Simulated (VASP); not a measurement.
Here is a VASP 6.6.1 calculation.

INCAR

```
SYSTEM = ZrO2
PREC     = Accurate       ! precision mode
ENCUT    = 600            ! plane-wave cutoff, eV
EDIFF    = 1E-6           ! SCF threshold, eV
ISMEAR   = -1             ! smearing method
SIGMA    = 0.05           ! smearing width, eV
LREAL    = .False.        ! projectors in reciprocal space
LASPH    = .True.         ! aspherical terms in the spheres
NELM     = 120            ! most SCF steps
ALGO     = Normal         ! electronic algorithm
ISIF     = 2              ! what is computed and relaxed
LWAVE    = .False.        ! write WAVECAR
LCHARG   = .False.        ! write CHGCAR
GGA      = PE             ! functional
ALDAC    = 0.0          
AGGAC    = 0.0          
NBANDS   = 60             ! bands
GGA_COMPAT= .False.
```

Contents of KPOINTS:

```
Automatic mesh
0
Gamma
  5 5 5
  0 0 0
```

File POSCAR:

```
ZrO2
1.0
    5.1141439252      0.0000000000      0.0000000000
    0.0000000000      5.1673841829      0.0000000000
   -0.8420719561      0.0000000000      5.2198881698
Zr O
4 8
Direct
    0.2762000000      0.4603000000      0.7090000000
    0.7238000000      0.9603000000      0.7910000000
    0.7238000000      0.5397000000      0.2910000000
    0.2762000000      0.0397000000      0.2090000000
    0.0694000000      0.1685000000      0.8463000000
    0.9306000000      0.6685000000      0.6537000000
    0.9306000000      0.8315000000      0.1537000000
    0.0694000000      0.3315000000      0.3463000000
    0.4490000000      0.7441000000      0.9792000000
    0.5510000000      0.2441000000      0.5208000000
    0.5510000000      0.2559000000      0.0208000000
    0.4490000000      0.7559000000      0.4792000000
```

Potentials or basis: VASP PAW PBE potentials, release 64 (Zr_sv, O).

Launch:

```bash
$ cat potpaw_PBE.64/Zr_sv/POTCAR potpaw_PBE.64/O/POTCAR > POTCAR
$ mpirun -np 1 vasp_std > vasp.out
```

Task: Estimate the largest force.

Result: 0.365 eV/Å.

Task: Estimate the band gap on the k mesh.

Result: 3.86 eV (least direct gap 3.91 eV).

Forces in eV/Å, atoms in the order of the input:
```
Zr   0.174  0.072  0.302
Zr  -0.174  0.072 -0.302
Zr  -0.174 -0.072 -0.302
Zr   0.174 -0.072  0.302
O   -0.108  0.063 -0.304
O    0.108  0.063  0.304
O    0.108 -0.063  0.304
O   -0.108 -0.063 -0.304
O   -0.336 -0.142  0.013
O    0.336 -0.142 -0.013
O    0.336  0.142 -0.013
O   -0.336  0.142  0.013
```

 A k mesh can miss the band edges.

Cost: the VASP run behind this (12 atoms in its input) needed 3.1 min of wall time on one MPI rank of Intel Xeon 6975P-C (Granite Rapids). The host was shared with other jobs.
